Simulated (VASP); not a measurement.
# Mg2Ga2O3 in VASP: single point with PBE

Aim: the single point of Mg2Ga2O3 with PBE.

Program: VASP 6.6.1. These are calculated values, not measurements. Logs are shortened: lines on timing, memory, paths and dates and some standing lists are left out, and cuts for length are marked.

## 1. The cell of the first run

The typed cell holds 7 atoms: a = 5.185 Å, b = 5.185 Å, c = 5.352 Å, α = 90.00°, β = 90.00°, γ = 120.00°.

The cell was generated, and may not be a known phase.

## 2. Single point, PBE

The input, INCAR:

```
SYSTEM = Mg2Ga2O3
ALGO = Normal
EDIFF = 1E-6
ENCUT = 600
GGA = PE
GGA_COMPAT = .False.
ISIF = 2
ISMEAR = 0
LASPH = .True.
LCHARG = .False.
LREAL = .False.
LWAVE = .False.
NBANDS = 33
NELM = 120
PREC = Accurate
SIGMA = 0.15
```

The input, KPOINTS:

```
k-points
0
Gamma
  3 3 3
  0 0 0
```

The input, POSCAR:

```
Mg2Ga2O3
1.0
    5.1849117372      0.0000000000      0.0000000000
   -2.5924558686      4.4902652808      0.0000000000
    0.0000000000      0.0000000000      5.3523308791
Mg Ga O
2 2 3
Direct
    0.0000000000      0.0000000000      0.9562069282
    0.0000000000      0.0000000000      0.4562083463
    0.6666666667      0.3333333333      0.7203999110
    0.6666666667      0.3333333333      0.1920428183
    0.5011287961      0.4988712039      0.9561737320
    0.5011287961      0.0022575922      0.9561737320
    0.9977424078      0.4988712039      0.9561737320
```

Potentials or basis: VASP PAW PBE potentials, release 64 (Mg, Ga_d, O).

Run with:

```
$ cat potpaw_PBE.64/Mg/POTCAR potpaw_PBE.64/Ga_d/POTCAR potpaw_PBE.64/O/POTCAR > POTCAR
$ mpirun -np 1 vasp_std > vasp.out
```

OUTCAR:

```text
SYSTEM = Mg2Ga2O3
   EDIFF = 1E-6
   ENCUT = 600
   GGA = PE
   ISIF = 2
   ISMEAR = 0
   LASPH = .True.
   LREAL = .False.
   NELM = 120
   PREC = Accurate

 ion  position               nearest neighbor table
   1  0.000  0.000  0.956-   6 2.59   6 2.59   5 2.59   7 2.59   5 2.59   7 2.59   2 2.68   2 2.68
                             3 3.25   3 3.25   3 3.25   4 3.25   4 3.25   4 3.25
   2  0.000  0.000  0.456-   1 2.68   1 2.68
   3  0.667  0.333  0.720-   7 1.95   6 1.95   5 1.95   4 2.52   4 2.83   1 3.25   1 3.25   1 3.25

   4  0.667  0.333  0.192-   7 1.95   6 1.95   5 1.95   3 2.52   3 2.83   1 3.25   1 3.25   1 3.25

   5  0.501  0.499  0.956-   3 1.95   4 1.95   1 2.59   1 2.59
   6  0.501  0.002  0.956-   3 1.95   4 1.95   1 2.59   1 2.59
   7  0.998  0.499  0.956-   3 1.95   4 1.95   1 2.59   1 2.59

  LATTYP: Found a hexagonal cell.
 ALAT       =     5.1849117372
 C/A-ratio  =     1.0322896802

  Lattice vectors:

 A1 = (   5.1849117372,   0.0000000000,   0.0000000000)
 A2 = (  -2.5924558686,   4.4902652808,   0.0000000000)
 A3 = (   0.0000000000,   0.0000000000,   5.3523308791)

Analysis of symmetry for initial positions (statically):
=====================================================================
 Subroutine PRICEL returns:
 Original cell was already a primitive cell.

 Routine SETGRP: Setting up the symmetry group for a
 hexagonal supercell.

 Subroutine GETGRP returns: Found  6 space group operations
 (whereof  6 operations were pure point group operations)
 out of a pool of 24 trial point group operations.

The static configuration has the point symmetry C_3v.

Analysis of symmetry for dynamics (positions and initial velocities):
=====================================================================
 Subroutine PRICEL returns:
 Original cell was already a primitive cell.

 Routine SETGRP: Setting up the symmetry group for a
 hexagonal supercell.

 Subroutine GETGRP returns: Found  6 space group operations
 (whereof  6 operations were pure point group operations)
 out of a pool of 24 trial point group operations.

The dynamic configuration has the point symmetry C_3v.

 Subroutine INISYM returns: Found  6 space group operations
 (whereof  6 operations are pure point group operations),
 and found     1 'primitive' translations

----------------------------------------------------------------------------------------

                                     Primitive cell

  volume of cell :     124.6110

  direct lattice vectors                    reciprocal lattice vectors
     5.184911737  0.000000000  0.000000000     0.192867314  0.111351996  0.000000000
    -2.592455869  4.490265281  0.000000000     0.000000000  0.222703991  0.000000000
     0.000000000  0.000000000  5.352330879     0.000000000  0.000000000  0.186834488

  length of vectors
     5.184911737  5.184911737  5.352330879     0.222703991  0.222703991  0.186834488

  position of ions in fractional coordinates (direct lattice)
     0.000000000  0.000000000  0.956206928
     0.000000000  0.000000000  0.456208346
     0.666666667  0.333333333  0.720399911
     0.666666667  0.333333333  0.192042818
     0.501128796  0.498871204  0.956173732
     0.501128796  0.002257592  0.956173732
     0.997742408  0.498871204  0.956173732

  ion indices of the primitive-cell ions
   primitive index   ion index
                 1           1
                 2           2
                 3           3
                 4           4
                 5           5
                 6           6
                 7           7

----------------------------------------------------------------------------------------

 KPOINTS: k-points

Automatic generation of k-mesh.
 Grid dimensions read from file:
 generate k-points for:    3    3    3

 Generating k-lattice:

  Cartesian coordinates                     Fractional coordinates (reciprocal lattice)
     0.064289105  0.037117332  0.000000000     0.333333333  0.000000000  0.000000000
     0.000000000  0.074234664  0.000000000     0.000000000  0.333333333  0.000000000
     0.000000000  0.000000000  0.062278163     0.000000000  0.000000000  0.333333333

  Length of vectors
     0.074234664  0.074234664  0.062278163

  Shift w.r.t. Gamma in fractional coordinates (k-lattice)
     0.000000000  0.000000000  0.000000000

 Subroutine IBZKPT returns following result:
 ===========================================

 Found      7 irreducible k-points:

 Following reciprocal coordinates:
            Coordinates               Weight
  0.000000  0.000000  0.000000      1.000000
  0.333333  0.000000  0.000000      6.000000
  0.333333  0.333333  0.000000      2.000000
  0.000000  0.000000  0.333333      2.000000
  0.333333  0.000000  0.333333      6.000000
  0.000000  0.333333  0.333333      6.000000
  0.333333  0.333333  0.333333      4.000000
   k-points           NKPTS =      7   k-points in BZ     NKDIM =      7   number of bands    NBANDS=     33
   number of dos      NEDOS =    301   number of ions     NIONS =      7
   total plane-waves  NPLWV =  84672
   dimension x,y,z NGX =    42 NGY =   42 NGZ =   48
   dimension x,y,z NGXF=    84 NGYF=   84 NGZF=   96
   ions per type =               2   2   3
   NGX,Y,Z   is equivalent  to a cutoff of  13.47, 13.47, 14.91 a.u.
   NGXF,Y,Z  is equivalent  to a cutoff of  26.93, 26.93, 29.82 a.u.
 SYSTEM =  Mg2Ga2O3
   PREC   = accura    normal or accurate (medium, high low for compatibility)
   ISTART =      0    job   : 0-new  1-cont  2-samecut
   ICHARG =      2    charge: 1-file 2-atom 10-const
   ISPIN  =      1    spin polarized calculation?
   LNONCOLLINEAR =      F non collinear calculations
   LSORBIT =      F    spin-orbit coupling
   LASPH  =      T    aspherical Exc in radial PAW
   ENCUT  =  600.0 eV  44.10 Ry    6.64 a.u.  10.36 10.36 10.69*2*pi/ulx,y,z
   NELM   =    120;   NELMIN=  2; NELMDL= -5     # of ELM steps
   EDIFF  = 0.1E-05   stopping-criterion for ELM
   LREAL  =      F    real-space projection
   EDIFFG = 0.1E-04   stopping-criterion for IOM
   NSW    =      0    number of steps for IOM
   IBRION =     -1    ionic relax: 0-MD 1-quasi-New 2-CG
   NFREE  =      0    steps in history (QN), initial steepest desc. (CG)
   ISIF   =      2    stress and relaxation
   ISYM   =      2    0-nonsym 1-usesym 2-fastsym
   POTIM  = 0.5000    time-step for ionic-motion
   TEBEG  =    0.0;   TEEND  =   0.0 temperature during run
   PSTRESS=    0.0 pullay stress
   NELECT =      48.0000    total number of electrons
   NUPDOWN=      -1.0000    fix difference up-down
   EMIN   =  10.00;   EMAX   =-10.00  energy-range for DOS
   EFERMI =   0.00;   METHOD = LEGACY
   ISMEAR =     0;   SIGMA  =   0.15  broadening in eV -4-tet -1-fermi 0-gaus
   EFERMI_NEDOS =   21; number of points for ismear=-14 and -15
   IALGO  =     38    algorithm
   IMIX   =      4    mixing-type and parameters
     AMIX     =   0.40;   BMIX     =  1.00
     AMIX_MAG =   1.60;   BMIX_MAG =  1.00
  volume/ion in A,a.u.               =      17.80       120.13
  Fermi-wavevector in a.u.,A,eV,Ry     =   1.191159  2.250964 19.304765  1.418860
  Thomas-Fermi vector in A             =   2.327227
   LORBIT       =      0    0 simple, 1 ext, 2 COOP (PROOUT), +10 PAW based schemes
   GGA     = PE    functional components
   LHFCALC =     F    Hartree Fock is set to
   AEXX    =    0.0000 exact exchange contribution
   IVDW    =     0    specifies the selected vdW correction
   LEPSILON=     F    determine dielectric tensor
   LRPA    =     F    only Hartree local field effects (RPA)
 non-spin polarized calculation
 Gauss-broadening in eV      SIGMA  =   0.15
  energy-cutoff  :      600.00
  volume of cell :      124.61
 maximum number of plane-waves:      4198
 NGX is ok and might be reduce to    42

 number of electron      48.0000016 magnetization

 Free energy of the ion-electron system (eV)
  ---------------------------------------------------
  ext. energy  EPLUGINS =         0.00000000
  ---------------------------------------------------
  free energy    TOTEN  =       -27.81814104 eV

  energy without entropy =      -27.80830258  energy(sigma->0) =      -27.81322181

 E-fermi :   2.1593     XC(G=0):  -8.8847

 val. band max:        1.9753350950   @ k =   0.0000   0.0000   0.3333
 cond. band min:       2.2647605445   @ k =   0.0000   0.0000   0.3333
 fundamental gap:      0.2894254494
 Fermi energy:         2.1593067379

 k-point     1 :       0.0000    0.0000    0.0000
  band No.  band energies     occupation
      1     -16.4234      2.00000
      2     -15.1645      2.00000
      3     -15.1645      2.00000
      4     -12.3465      2.00000
      5     -12.1578      2.00000
      6     -12.1578      2.00000
[... 25 lines left out ...]
     32       7.3989      0.00000
     33       7.3989      0.00000

 k-point     2 :       0.3333    0.0000    0.0000
  band No.  band energies     occupation
      1     -16.2549      2.00000
      2     -15.3553      2.00000
      3     -15.1723      2.00000
      4     -12.3324      2.00000
      5     -12.1582      2.00000
      6     -12.1541      2.00000
[... 25 lines left out ...]
     32       8.8351      0.00000
     33       9.3488      0.00000

 k-point     3 :       0.3333    0.3333    0.0000
  band No.  band energies     occupation
      1     -16.1381      2.00000
      2     -15.4741      2.00000
      3     -15.1858      2.00000
      4     -12.3242      2.00000
      5     -12.1561      2.00000
      6     -12.1550      2.00000
[... 25 lines left out ...]
     32       9.0482      0.00000
     33      10.0202      0.00000

 k-point     4 :       0.0000    0.0000    0.3333
  band No.  band energies     occupation
      1     -16.4105      2.00000
      2     -15.1619      2.00000
      3     -15.1619      2.00000
      4     -12.2481      2.00000
      5     -12.1615      2.00000
      6     -12.1615      2.00000
[... 25 lines left out ...]
     32       8.1072      0.00000
     33       8.1072      0.00000

 k-point     5 :       0.3333    0.0000    0.3333
  band No.  band energies     occupation
      1     -16.2421      2.00000
      2     -15.3526      2.00000
      3     -15.1698      2.00000
      4     -12.2356      2.00000
      5     -12.1623      2.00000
      6     -12.1603      2.00000
[... 25 lines left out ...]
     32       9.0305      0.00000
     33       9.4717      0.00000

 k-point     6 :       0.0000    0.3333    0.3333
  band No.  band energies     occupation
      1     -16.2421      2.00000
      2     -15.3526      2.00000
      3     -15.1698      2.00000
      4     -12.2356      2.00000
      5     -12.1623      2.00000
      6     -12.1603      2.00000
[... 25 lines left out ...]
     32       9.0307      0.00000
     33       9.4712      0.00000

 k-point     7 :       0.3333    0.3333    0.3333
  band No.  band energies     occupation
      1     -16.1249      2.00000
      2     -15.4719      2.00000
      3     -15.1833      2.00000
      4     -12.2283      2.00000
      5     -12.1614      2.00000
      6     -12.1609      2.00000
[... 25 lines left out ...]
     32       9.2887      0.00000
     33       9.9592      0.00000

------------------------ aborting loop because EDIFF is reached ----------------------------------------

  FORCE on cell =-STRESS in cart. coord.  units (eV):
  Direction    XX          YY          ZZ          XY          YZ          ZX
  --------------------------------------------------------------------------------------
  -------------------------------------------------------------------------------------
  Total        0.3196737      0.3196737      0.3011403      0.0000000      0.0000000      0.0000000
  in kB        4.1101826      4.1101826      3.8718909      0.0000000      0.0000000      0.0000000
  external PRESSURE =       4.0307521 kB  Pullay stress =       0.0000000 kB

 VOLUME and BASIS-vectors are now :
 -----------------------------------------------------------------------------
  energy-cutoff  :      600.00
  volume of cell :      124.61
      direct lattice vectors                 reciprocal lattice vectors
     5.184911737  0.000000000  0.000000000     0.192867314  0.111351996  0.000000000
    -2.592455869  4.490265281  0.000000000     0.000000000  0.222703991  0.000000000
     0.000000000  0.000000000  5.352330879     0.000000000  0.000000000  0.186834488

 POSITION                                       TOTAL-FORCE (eV/Angst)
 -----------------------------------------------------------------------------------
      0.00000      0.00000      5.11794        -0.000000      0.000000      0.000033
      0.00000      0.00000      2.44178        -0.000000      0.000000      0.000023
      2.59246      1.49676      3.85582        -0.000000      0.000000     -0.109324
      2.59246      1.49676      1.02788        -0.000000      0.000000      0.105315
      1.30501      2.24006      5.11776        -0.057005      0.032912      0.001318
      2.59246      0.01014      5.11776        -0.000000     -0.065823      0.001318
      3.87990      2.24006      5.11776         0.057005      0.032912      0.001318
 -----------------------------------------------------------------------------------
    total drift:                               -0.000000      0.000001     -0.000287

  FREE ENERGIE OF THE ION-ELECTRON SYSTEM (eV)
  ---------------------------------------------------
  free  energy   TOTEN  =       -27.8181410410 eV

  energy  without entropy=      -27.8083025752  energy(sigma->0) =      -27.81322181
```

Wall time 56 s (1 thread of Intel Xeon 8481C, shared host); peak memory 0.29 GiB.

Results:

* Free energy: -27.8181 eV
* Pressure: 0.4 GPa
* Largest force: 0.109 eV/Å
* Band gap on the k mesh: 0.29 eV

Forces on the atoms (eV/Å):
```
Mg   0.000  0.000  0.000
Mg   0.000  0.000  0.000
Ga   0.000  0.000 -0.109
Ga   0.000  0.000  0.105
O   -0.057  0.033  0.001
O    0.000 -0.066  0.001
O    0.057  0.033  0.001
```

Caveat: the k points lie up to 0.47 Å⁻¹ apart.
